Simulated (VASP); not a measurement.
Wanted: the native input for a VASP 6.6.1 run.

* Task: single point
* Functional: PBE
* Potentials or basis: VASP PAW PBE potentials, release 64 (Ir, O)
* Cutoff: 600 eV
* k mesh: 10 × 10 × 15
* Occupations: fermi-dirac, width 0.05 eV
* Spin: collinear spin
* Starting moments: [1.0, 1.0, 0.0, 0.0, 0.0, 0.0] μB
* Dipole correction: no
* Further INCAR settings: ALGO = Normal; EDIFF = 1e-06; NBANDS = 34

The structure of IrO2 lies in POSCAR:

```
IrO2
1.0
    4.4990000000      0.0000000000      0.0000000000
    0.0000000000      4.4990000000      0.0000000000
    0.0000000000      0.0000000000      3.2403800000
Ir O
2 4
Direct
    0.0000000000      0.0000000000      0.0000000000
    0.5000000000      0.5000000000      0.5000000000
    0.3102017285      0.3102017285      0.0000000000
    0.1897982715      0.8102017285      0.5000000000
    0.6897982715      0.6897982715      0.0000000000
    0.8102017285      0.1897982715      0.5000000000
```

This cell differs from its parent crystal: z stretched by +3 %, then relaxed in part.

These files were run (other wordings do the same):

INCAR

```
ALGO = Normal
EDIFF = 1E-6
ENCUT = 600
GGA = PE
GGA_COMPAT = False
ISIF = 2
ISMEAR = -1
ISPIN = 2
KPAR = 4
LASPH = True
LCHARG = True
LMAXMIX = 4
LORBIT = 11
LREAL = False
LVHAR = True
LWAVE = False
MAGMOM = 1 1 0 0 0 0
NBANDS = 34
NELM = 200
PREC = Accurate
SIGMA = 0.05
```

KPOINTS

```
k-points
0
Gamma
  10 10 15
```

Potentials or basis: VASP PAW PBE potentials, release 64 (Ir, O).

Run with:

```bash
$ cat potpaw_PBE.64/Ir/POTCAR potpaw_PBE.64/O/POTCAR > POTCAR
$ mpirun -np 4 vasp_std > vasp.out
```

Results of the run:

```json
{
 "Pressure": "-0.8 GPa",
 "Largest force": "0.012 eV/Å",
 "Band gap on the k mesh": "zero (filled and empty bands overlap)",
 "Net moment": "0.00 μB per cell",
 "Valence electrons inside the program's atomic spheres": "Ir 8.22; O 4.99"
}
```

Caveat: the cell differs from its parent crystal (z stretched by +3 %, then relaxed in part); the stress differs along the axes, from -7 to 2 GPa; spin-orbit coupling is left out, which moves the levels of the heavy elements.

It took 4.2 min on 4 MPI ranks on Oxide Virtual Turin-like Processor (shared host), peak memory 0.66 GiB a rank.
